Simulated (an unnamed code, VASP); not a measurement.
P: VASP beside the unnamed code

```
P
1.0
    -1.14900    1.14900    3.01387
     1.14900   -1.14900    3.01387
     1.14900    1.14900   -3.01387
P
1
Direct
  0.50000 0.50000 0.00000
```

Alike in both runs: task relaxation of cell and atoms; functional PBEsol; k mesh 34 × 34 × 34; occupations gaussian, width 0.1 eV; no spin polarisation.

|  | VASP | unnamed code |
| --- | --- | --- |
| version | VASP 6.6.1 | unnamed code |
| potentials or method | VASP PAW PBE potentials, release 64 (P) | scalar-relativistic, plane waves, PAW |
| plane-wave cutoff (eV) | 600 | 420 |
| valence electrons in the cell | 5 | 5 |

The unnamed code gave:

```
gap on the k mesh at the Fermi level, each at its own relaxed structure (eV)  : none
relaxed volume (Å³/atom)                                                      : 17.12
relaxed length of the cell vector where the two differ most in proportion (Å) : 3.682
```

Question: Which values does VASP return?

Answer: gap on the k mesh at the Fermi level, each at its own relaxed structure (eV): none; relaxed volume (Å³/atom): 17.12; relaxed length of the cell vector where the two differ most in proportion (Å): 3.681.

VASP's potentials were made for PBE, not for PBEsol. A gap of «none» marks a metal or a gap that the smearing closes.
